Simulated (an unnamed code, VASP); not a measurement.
One calculation of Te2Mo, two programs

The input INCAR:

```
SYSTEM = Te2Mo
  PREC = Accurate
  ENCUT = 400
  EDIFF = 1E-6
  ISMEAR = 0
  SIGMA = 0.02
  LREAL = .False.
  LASPH = .True.
  NELM = 120
  ALGO = Normal
  ISIF = 2
  LWAVE = .False.
  LCHARG = .False.
  LDIPOL = .True.
  IDIPOL = 3
  DIPOL = 0.5 0.5 0.500
  GGA = PE
  IVDW = 12
  NBANDS = 20
  GGA_COMPAT = .False.
  NELMDL = -8
```

The input KPOINTS:

```
Automatic mesh
0
Gamma
  9 9 1
  0 0 0
```

Contents of POSCAR:

```
Te2Mo
1.0
    3.5750000000      0.0000000000      0.0000000000
   -1.7875000000      3.0960408185      0.0000000000
    0.0000000000      0.0000000000     32.0000000000
Mo Te
1 2
Direct
    0.0000000000      0.0000000000      0.5000000000
    0.3333333333      0.6666666667      0.5612031250
    0.3333333333      0.6666666667      0.4387968750
```

Input for the unnamed code:

```yaml
crystal:
  lattice:
    - [3.575, 0.0, 0.0]
    - [-1.7875, 3.0960408185, 0.0]
    - [0.0, 0.0, 32.0]
  atoms:
    - { symbol: Mo, position: [0.0, 0.0, 0.5] }
    - { symbol: Te, position: [0.3333333333, 0.6666666667, 0.561203125] }
    - { symbol: Te, position: [0.3333333333, 0.6666666667, 0.438796875] }
  periodic: [true, true, false]
basis:
  ecutwfc: 420
kpoints:
  mp_grid: { grid: [9, 9, 1] }
hamiltonian:
  xc: pbe
  pseudopotentials: { kind: paw, paw: { folder: soft_1 } }
  dispersion: d3bj
scf:
  occupations: { method: gaussian, width: 0.02 }
output:
  forces: true
  stress: true
  eigenvalues: true
```

Alike in both runs: task single point; functional PBE; dispersion D3(BJ); k mesh 9 × 9 × 1; occupations gaussian, width 0.02 eV; no spin polarisation.

|  | VASP | unnamed code |
| --- | --- | --- |
| version | VASP 6.6.1 | unnamed code |
| potentials or method | VASP PAW PBE potentials, release 64 (Mo_sv, Te), cutoff 400 eV | scalar-relativistic, plane waves, PAW |
| valence electrons in the cell | 26 | 46 |

VASP gave:

```
gap on the k mesh at the Fermi level (eV) : 0.96
least direct gap on the mesh (eV)         : 1.15
rms of the force components (eV/Å)        : 0.852
```

Question: What did the unnamed code give for the same quantities?

Answer: gap on the k mesh at the Fermi level (eV): 0.96; least direct gap on the mesh (eV): 1.14; rms of the force components (eV/Å): 0.856.

Atom by atom the forces differ by 0.003 eV/Å (rms over components). VASP's potentials hold 26 valence electrons a cell and the unnamed code's 46, so a difference there can come from the potentials and not from the codes.

Spin-orbit coupling is off throughout.

How long it took:

- unnamed code: 12 s of wall time on 1 thread of an Arm Neoverse V2, started by `dft run input.yaml --threads 1 --pin off --max-ram 3072MiB --backend cpu --events-out ev --progress --plain --runs-dir out`.

Each run was timed once on a shared host, so it is rough. A time includes anything else that the run computed. The unnamed code was a development build. These times show the scale of the cost.
